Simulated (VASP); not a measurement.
# Al8H: single point with PBE

Al8H, a slab with vacuum:

```
CELL_PARAMETERS angstrom
5.71352 0.00000 0.00000
0.00000 8.08013 0.00000
0.00000 0.00000 22.24328
ATOMIC_POSITIONS crystal
Al 0.25000 0.25000 0.17983
Al 0.25000 0.75000 0.17983
Al 0.75000 0.25000 0.17983
Al 0.75000 0.75000 0.17983
Al 0.00000 0.00000 0.24405
Al 0.00000 0.50000 0.24405
Al 0.50000 0.00000 0.24405
Al 0.50000 0.50000 0.24405
Al 0.25000 0.25000 0.31026
Al 0.25000 0.75000 0.31026
Al 0.75000 0.25000 0.31026
Al 0.75000 0.75000 0.31026
Al 0.00000 0.00000 0.37060
Al 0.00000 0.50000 0.37060
Al 0.50000 0.00000 0.37060
Al 0.50000 0.50000 0.37060
H 0.75000 0.95359 0.39083
H 0.75000 0.04641 0.39083
```

* Program: VASP 6.6.1
* Task: single point
* Functional: PBE
* Potentials or basis: VASP PAW PBE potentials, release 64 (Al, H)
* Cutoff: 520 eV
* k mesh: 5 × 4 × 1
* Occupations: gaussian, width 0.1 eV
* Spin: no spin polarisation

- Largest force: 6.185 eV/Å
- Band gap on the k mesh: zero (bands 25 and 26 overlap by 0.49 eV)

Forces in eV/Å, atoms in the order of the input:
```
Al   0.000  0.014  0.242
Al   0.000 -0.014  0.242
Al   0.000 -0.010  0.239
Al   0.000  0.010  0.239
Al   0.090  0.000 -0.147
Al   0.140  0.000 -0.246
Al  -0.090  0.000 -0.147
Al  -0.140  0.000 -0.246
Al   0.000  0.128 -0.079
Al   0.000 -0.128 -0.079
Al   0.000 -0.014  0.106
Al   0.000  0.014  0.106
Al   5.324  0.000 -1.844
Al  -0.052  0.000 -0.002
Al  -5.324  0.000 -1.844
Al   0.052  0.000 -0.002
H    0.000 -5.938  1.731
H    0.000  5.938  1.731
```

Levels at points of the mesh, in eV from the Fermi level:
| k point | band 23 | band 24 | band 25 | band 26 | band 27 | band 28 |
| --- | --- | --- | --- | --- | --- | --- |
| (0.00, 0.00, 0.00) | -0.97 | -0.61 | -0.52 | -0.33 | -0.10 | 0.62 |
| (0.00, 0.50, 0.00) | -0.97 | -0.90 | -0.54 | -0.27 | 0.20 | 0.26 |

It took 6.6 min on 1 thread of AMD EPYC 9R45 96-Core Processor (Zen 5), with other jobs on the host, peak memory 0.86 GiB.
